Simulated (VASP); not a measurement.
A run of VASP 6.6.1 is set up as follows.

Contents of INCAR:

```
ALGO = Normal ; EDIFF = 1E-6
ENCUT = 500 ; GGA = PE
GGA_COMPAT = F ; ISIF = 2
ISMEAR = 0 ; LASPH = T
LCHARG = F ; LREAL = F
LWAVE = F ; NBANDS = 36
NELM = 120 ; PREC = Accurate
SIGMA = 0.15
```

File KPOINTS:

```
k-points
0
Gamma
  3 3 2
```

Contents of POSCAR:

```
ZnCd2SeS2
1.0
    3.8554209017      0.0000000000      0.0000000000
    0.0000000000      3.8554209017      0.0000000000
    0.0000000000      0.0000000000      9.2318094214
Zn Cd Se S
1 2 1 2
Direct
    0.0000000000      0.0000000000      0.5000000000
    0.5000000000      0.5000000000      0.8318252678
    0.5000000000      0.5000000000      0.1681747322
    0.0000000000      0.0000000000      0.0000000000
    0.0000000000      0.5000000000      0.3541295628
    0.5000000000      0.0000000000      0.6458704372
```

Potentials or basis: VASP PAW PBE potentials, release 64 (Zn, Cd, Se, S).

The run is started by

```console
$ cat potpaw_PBE.64/Zn/POTCAR potpaw_PBE.64/Cd/POTCAR potpaw_PBE.64/Se/POTCAR potpaw_PBE.64/S/POTCAR > POTCAR
$ mpirun -np 1 vasp_std > vasp.out
```

(1) Predict the band gap on the k mesh.

(2) What does it give for the pressure?

(3) Estimate the largest force.

Results:

(1) zero (bands 27 and 28 overlap by 0.33 eV).

(2) 0.2 GPa.

(3) 0.013 eV/Å.

Caveat: the k points lie up to 0.54 Å⁻¹ apart; semilocal functionals underestimate gaps, and a narrow one can read as zero.

Cost: the PBE single point behind this (6 atoms in its input) took 68 s on one MPI rank of AMD EPYC 7R13. The host was shared with other jobs, which can slow a run.
